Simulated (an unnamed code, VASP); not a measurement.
Two plane-wave programs on WAuC2

```
Au W C
1.0
     1.40194    0.80941    4.98994
    -1.40194    0.80941    4.98994
     0.00000   -1.61882    4.98994
Au W C
1 1 2
Direct
  0.50000 0.50000 0.50000
  0.00000 0.00000 0.00000
  0.72597 0.72597 0.72597
  0.27403 0.27403 0.27403
```

Alike in both runs: task single point; functional PBE; k mesh 18 × 18 × 18; occupations gaussian, width 0.1 eV; no spin polarisation.

|  | VASP | unnamed code |
| --- | --- | --- |
| version | VASP 6.6.1 | unnamed code |
| potentials or method | VASP PAW PBE potentials, release 64 (Au, W_sv, C) | scalar-relativistic, plane waves, PAW |
| plane-wave cutoff (eV) | 520 | 420 |
| valence electrons in the cell | 33 | 41 |

VASP gave:

- gap on the k mesh at the Fermi level (eV): none
- pressure (GPa): 210.1
- traceless stress, the component that is largest in VASP (GPa): -28.14
- rms of the force components (eV/Å): 3.952

Problem. Estimate the unnamed code's values.

Solution. gap on the k mesh at the Fermi level (eV): none; pressure (GPa): 208.2; traceless stress, the component that is largest in VASP (GPa): -27.53; rms of the force components (eV/Å): 3.911.

Atom by atom the forces differ by 0.041 eV/Å (rms over components). A gap of «none» marks a metal or a gap that the smearing closes. Both programs put the cell under a high pressure, so it lies far from rest at this level. With one functional, cell and mesh, what is left measures potentials, basis and numerics. VASP's potentials hold 33 valence electrons a cell and the unnamed code's 41, so a difference there can come from the potentials and not from the codes.

Spin-orbit coupling is off throughout. Noted on VASP's run: the cell as given lies far from equilibrium.

Cost of the runs:

- unnamed code: 29 s of wall time on 1 thread (processor not recorded), started by `dft run input.yaml --threads 1 --pin off --max-ram 1331MiB --backend cpu --events-out ev --progress --plain --runs-dir out`.

Each time is that of a single run on a host shared with other jobs, which can slow it. A time includes anything else that the run computed. The unnamed code was a development build.
